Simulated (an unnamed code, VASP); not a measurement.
# CsSnI3 in VASP and in the unnamed code

```
Cs Sn I
1.0
     6.53450    0.00000    0.00000
     0.00000    6.53450    0.00000
     0.00000    0.00000    6.53450
Cs Sn I
1 1 3
Cartesian
  0.0000 0.0000 0.0000
  3.2672 3.2672 3.2672
  0.0000 3.2672 3.2672
  3.2672 0.0000 3.2672
  3.2672 3.2672 0.0000
```

Change from the starting cell: equal strain along all axes, cell held, atoms relaxed: +4.0 %.

Alike in both runs: task single point; functional PBE; k mesh 6 × 6 × 6; occupations gaussian, width 0.02 eV; no spin polarisation.

|  | VASP | unnamed code |
| --- | --- | --- |
| version | VASP 6.6.1 | unnamed code |
| potentials or method | VASP PAW PBE potentials, release 64 (Cs_sv, Sn_d, I) | scalar-relativistic, plane waves, PAW |
| plane-wave cutoff (eV) | 520 | 420 |
| valence electrons in the cell | 44 | 74 |

```csv
,VASP,unnamed code,unnamed code less VASP
gap on the k mesh at the Fermi level (eV),0.90,0.90,+0.004
least direct gap on the mesh (eV),0.90,0.90,+0.004
pressure (GPa),-1.4,-1.4,+0.01
```

With one functional, cell and mesh, what is left measures potentials, basis and numerics. VASP's potentials hold 44 valence electrons a cell and the unnamed code's 74, so a difference there can come from the potentials and not from the codes.

Spin-orbit coupling is off throughout.

Run times:

- unnamed code: 13 s of wall time on 1 thread of an Arm Neoverse V2, started by `dft run input.yaml --threads 1 --pin off --max-ram 2560MiB --backend cpu --events-out ev --progress --plain --runs-dir out`.

Each time is that of a single run on a shared host, so it is rough. A run may also have computed things that aren't shown. The unnamed code was a development build. These times show the scale of the cost.
